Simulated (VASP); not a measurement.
# O2 in VASP: notebook

Aim: see how the results for O2 move with the level of theory and the settings. Levels: PBE, PBE+D3(BJ). Tasks: single point.

Program: VASP 6.6.1. These are calculated values, not measurements. Logs are shortened: lines on timing, memory, paths and dates and some standing lists are left out, and cuts for length are marked.

### 1 The cell of the first run

The cell holds a molecule in a box, 2 atoms: a = 11.626 Å, b = 12.126 Å, c = 12.626 Å, α = 90.00°, β = 90.00°, γ = 90.00°.

### 2 Single point, PBE, collinear spin, ferromagnetic start

INCAR

```
SYSTEM = O
  ALGO = Normal
  EDIFF = 1E-6
  ENCUT = 520
  GGA = PE
  GGA_COMPAT = .False.
  ISIF = 2
  ISMEAR = 0
  ISPIN = 2
  LASPH = .True.
  LCHARG = .False.
  LORBIT = 11
  LREAL = .False.
  LWAVE = .False.
  MAGMOM = 1.1 1.1
  NBANDS = 17
  NELM = 200
  NELMDL = -8
  PREC = Accurate
  SIGMA = 0.005
```

KPOINTS

```
k-points
0
Gamma
  1 1 1
  0 0 0
```

POSCAR

```
O
1.0
   11.6260970939      0.0000000000      0.0000000000
    0.0000000000     12.1260970939      0.0000000000
    0.0000000000      0.0000000000     12.6260970939
O
2
Direct
    0.5544589754      0.5225977093      0.5101331969
    0.4562007646      0.4908943707      0.4962273431
```

Potentials or basis: VASP PAW PBE potentials, release 64 (O).

The run is started by

```sh
cat potpaw_PBE.64/O/POTCAR > POTCAR
mpirun -np 1 vasp_gam > vasp.out
```

OUTCAR:

```text
SYSTEM = O
   EDIFF = 1E-6
   ENCUT = 520
   GGA = PE
   ISIF = 2
   ISMEAR = 0
   ISPIN = 2
   LASPH = .True.
   LORBIT = 11
   LREAL = .False.
   NELM = 200
   NELMDL = -8
   PREC = Accurate

 ion  position               nearest neighbor table
   1  0.554  0.523  0.510-   2 1.22
   2  0.456  0.491  0.496-   1 1.22

  LATTYP: Found a simple orthorhombic cell.
 ALAT       =    11.6260970939
 B/A-ratio  =     1.0430066940
 C/A-ratio  =     1.0860133880

  Lattice vectors:

 A1 = (  11.6260970939,   0.0000000000,   0.0000000000)
 A2 = (   0.0000000000,  12.1260970939,   0.0000000000)
 A3 = (   0.0000000000,   0.0000000000,  12.6260970939)

Analysis of symmetry for initial positions (statically):
=====================================================================
 Subroutine PRICEL returns:
 Original cell was already a primitive cell.

 Routine SETGRP: Setting up the symmetry group for a
 simple orthorhombic supercell.

 Subroutine GETGRP returns: Found  2 space group operations
 (whereof  1 operations were pure point group operations)
 out of a pool of  8 trial point group operations.

The static configuration has the point symmetry C_1 .
 The point group associated with its full space group is S_2 .

Analysis of symmetry for dynamics (positions and initial velocities):
=====================================================================
 Subroutine PRICEL returns:
 Original cell was already a primitive cell.

 Routine SETGRP: Setting up the symmetry group for a
 simple orthorhombic supercell.

 Subroutine GETGRP returns: Found  2 space group operations
 (whereof  1 operations were pure point group operations)
 out of a pool of  8 trial point group operations.

The dynamic configuration has the point symmetry C_1 .
 The point group associated with its full space group is S_2 .

Analysis of structural, dynamic, and magnetic symmetry:
=====================================================================
 Subroutine PRICEL returns:
 Original cell was already a primitive cell.

 Routine SETGRP: Setting up the symmetry group for a
 simple orthorhombic supercell.

 Subroutine GETGRP returns: Found  2 space group operations
 (whereof  1 operations were pure point group operations)
 out of a pool of  8 trial point group operations.

The overall configuration has the point symmetry C_1 .
 The point group associated with its full space group is S_2 .

 Subroutine INISYM returns: Found  2 space group operations
 (whereof  1 operations are pure point group operations),
 and found     1 'primitive' translations

[... 94 lines left out ...]
   LORBIT       =     11    0 simple, 1 ext, 2 COOP (PROOUT), +10 PAW based schemes
   GGA     = PE    functional components
   LHFCALC =     F    Hartree Fock is set to
   AEXX    =    0.0000 exact exchange contribution
   IVDW    =     0    specifies the selected vdW correction
   LEPSILON=     F    determine dielectric tensor
   LRPA    =     F    only Hartree local field effects (RPA)
 spin polarized calculation
 Gauss-broadening in eV      SIGMA  =   0.01
  energy-cutoff  :      520.00
  volume of cell :     1780.02
 maximum number of plane-waves:     23975
 NGX is ok and might be reduce to    90

 number of electron      12.0000001 magnetization       1.9999737

 Free energy of the ion-electron system (eV)
  ---------------------------------------------------
  ext. energy  EPLUGINS =         0.00000000
  ---------------------------------------------------
  free energy    TOTEN  =        -9.87604615 eV

  energy without entropy =       -9.87604615  energy(sigma->0) =       -9.87604615

 E-fermi :  -6.7397     XC(G=0):  -0.3292

 val. band max:       -6.8363301982   @ k =   0.0000   0.0000   0.0000
 cond. band min:      -4.5288162185   @ k =   0.0000   0.0000   0.0000
 fundamental gap:      2.3075139797
 Fermi energy:        -6.7397227663

 spin component 1

 k-point     1 :       0.0000    0.0000    0.0000
  band No.  band energies     occupation
      1     -32.8034      1.00000
      2     -20.5017      1.00000
      3     -13.4060      1.00000
      4     -13.3998      1.00000
      5     -13.3998      1.00000
      6      -6.8363      1.00000
[... 9 lines left out ...]
     16       1.6743      0.00000
     17       1.6913      0.00000
 Fermi energy:        -6.7397227663

 spin component 2

 k-point     1 :       0.0000    0.0000    0.0000
  band No.  band energies     occupation
      1     -31.6002      1.00000
      2     -18.7068      1.00000
      3     -12.5007      1.00000
      4     -11.5368      1.00000
      5     -11.5368      1.00000
      6      -4.5288      0.00000
[... 9 lines left out ...]
     16       1.7444      0.00000
     17       1.7676      0.00000

------------------------ aborting loop because EDIFF is reached ----------------------------------------

  FORCE on cell =-STRESS in cart. coord.  units (eV):
  Direction    XX          YY          ZZ          XY          YZ          ZX
  --------------------------------------------------------------------------------------
  -------------------------------------------------------------------------------------
  Total        1.1633952      0.0705547     -0.0391161      0.4146051      0.0637024      0.1894918
  in kB        1.0471617      0.0635057     -0.0352080      0.3731823      0.0573380      0.1705598
  external PRESSURE =       0.3584864 kB  Pullay stress =       0.0000000 kB

 VOLUME and BASIS-vectors are now :
 -----------------------------------------------------------------------------
  energy-cutoff  :      520.00
  volume of cell :     1780.02
      direct lattice vectors                 reciprocal lattice vectors
    11.626097094  0.000000000  0.000000000     0.086013388  0.000000000  0.000000000
     0.000000000 12.126097094  0.000000000     0.000000000  0.082466765  0.000000000
     0.000000000  0.000000000 12.626097094     0.000000000  0.000000000  0.079201038

 POSITION                                       TOTAL-FORCE (eV/Angst)
 -----------------------------------------------------------------------------------
      6.44619      6.33707      6.44099         1.084598      0.364587      0.166580
      5.30383      5.95263      6.26541        -1.084598     -0.364587     -0.166580
 -----------------------------------------------------------------------------------
    total drift:                               -0.000021     -0.000076      0.000022

  FREE ENERGIE OF THE ION-ELECTRON SYSTEM (eV)
  ---------------------------------------------------
  free  energy   TOTEN  =        -9.8760461470 eV

  energy  without entropy=       -9.8760461470  energy(sigma->0) =       -9.87604615

 total charge

# of ion       s       p       d       tot
------------------------------------------
    1        1.612   3.298   0.000   4.910
    2        1.612   3.298   0.000   4.910
--------------------------------------------------
tot          3.223   6.597   0.000   9.820

 magnetization (x)

# of ion       s       p       d       tot
------------------------------------------
    1        0.010   0.798   0.000   0.808
    2        0.010   0.798   0.000   0.808
--------------------------------------------------
tot          0.020   1.597   0.000   1.617
```

Run time: 4.5 min. Hardware: 1 thread of Intel Xeon (Emerald Rapids), shared host; peak memory 1.7 GiB.

Results:

* Free energy: -9.8760 eV
* Largest force: 1.156 eV/Å
* Gap between the frontier levels: 2.31 eV
* Net moment: 2.00 μB per cell
* Site moments: O +0.81 μB
* Valence electrons inside the program's atomic spheres: O 4.91

Forces in eV/Å, atoms in the order of the input:
```
O    1.085  0.365  0.167
O   -1.085 -0.365 -0.167
```

Caveat: the standard files for N, O and F lose accuracy on very short bonds.

(Continued in part 2 of 2.)
